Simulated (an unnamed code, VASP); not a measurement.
GaN in VASP and in the unnamed code

Contents of POSCAR:

```
GaN
1.0
    0.0000000000      2.1633605832      2.4337806561
    2.1633605832      0.0000000000      2.4337806561
    2.1633605832      2.1633605832      0.0000000000
Ga N
1 1
Direct
    0.0000000000      0.0000000000      0.0000000000
    0.7500000000      0.7500000000      0.7500000000
```

File INCAR.step1:

```
SYSTEM = GaN
PREC = Accurate
ENCUT = 1460
ISMEAR = 0
SIGMA = 0.05
LREAL = .False.
LASPH = .True.
NELM = 120
NBANDS = 16
GGA = PE
ALGO = Normal
EDIFF = 1E-5
LWAVE = .True.
LCHARG = .False.
GGA_COMPAT = .False.
```

Contents of INCAR.step2:

```
SYSTEM = GaN
PREC = Accurate
ENCUT = 1460
EDIFF = 1E-6
ISMEAR = 0
SIGMA = 0.05
LREAL = .False.
LASPH = .True.
NELM = 120
ALGO = Normal
ISIF = 2
LWAVE = .False.
LCHARG = .True.
METAGGA = R2SCAN
LMIXTAU = .True.
LELF = .True.
LVHAR = .True.
NBANDS = 16
ISTART = 1
GGA_COMPAT = .False.
```

Contents of KPOINTS:

```
Automatic mesh
0
Gamma
  10 10 10
  0 0 0
```

Input for the unnamed code:

```yaml
crystal:
  lattice:
    - [0.0, 2.1633605832, 2.4337806561]
    - [2.1633605832, 0.0, 2.4337806561]
    - [2.1633605832, 2.1633605832, 0.0]
  atoms:
    - { symbol: Ga, position: [0.0, 0.0, 0.0] }
    - { symbol: "N", position: [0.75, 0.75, 0.75] }
basis:
  ecutwfc: 500
kpoints:
  mp_grid: { grid: [10, 10, 10] }
hamiltonian:
  xc: r2scan
scf:
  occupations: { method: gaussian, width: 0.05 }
output:
  forces: true
  stress: true
  eigenvalues: true
```

Change from the starting cell: strain -0.040 along x and y, +0.080 along z, atoms carried along.

Alike in both runs: task single point; functional r2SCAN; k mesh 10 × 10 × 10; occupations gaussian, width 0.05 eV; no spin polarisation.

|  | VASP | unnamed code |
| --- | --- | --- |
| version | VASP 6.6.1 | unnamed code |
| potentials or method | VASP PAW PBE potentials, release 64 (Ga_d, N_h) | scalar-relativistic, plane waves, PAW |
| plane-wave cutoff (eV) | 1460 | 500 |
| valence electrons in the cell | 18 | 18 |

```tsv
	VASP	unnamed code	unnamed code less VASP
gap on the k mesh at the Fermi level (eV)	1.86	1.87	+0.009
least direct gap on the mesh (eV)	1.86	1.87	+0.009
pressure (GPa)	-0.2	-1.2	-0.96
traceless stress, the component that is largest in VASP (GPa)	-13.39	-13.57	-0.178
```

VASP's potentials were made for PBE, not for r2SCAN. With one functional, cell and mesh, what is left measures potentials, basis and numerics.

Time and hardware:

|  | VASP | unnamed code |
| --- | --- | --- |
| wall time | not given | 11 s |
| run on | 1 core | 1 thread |
| processor | AMD EPYC 7R13 (Zen 3) | Intel Xeon at 2.5 GHz (Skylake/Cascade Lake) |
| launch command | `mpirun -np 1 vasp_std > vasp.out` | `dft run input.yaml --threads 1 --pin off --max-ram 2560MiB --backend cpu --events-out ev --progress --plain --runs-dir out` |

Each time is that of a single run on a shared host, so it is rough. A run may also have computed things that aren't shown. The unnamed code was a development build. These times show the scale of the cost.
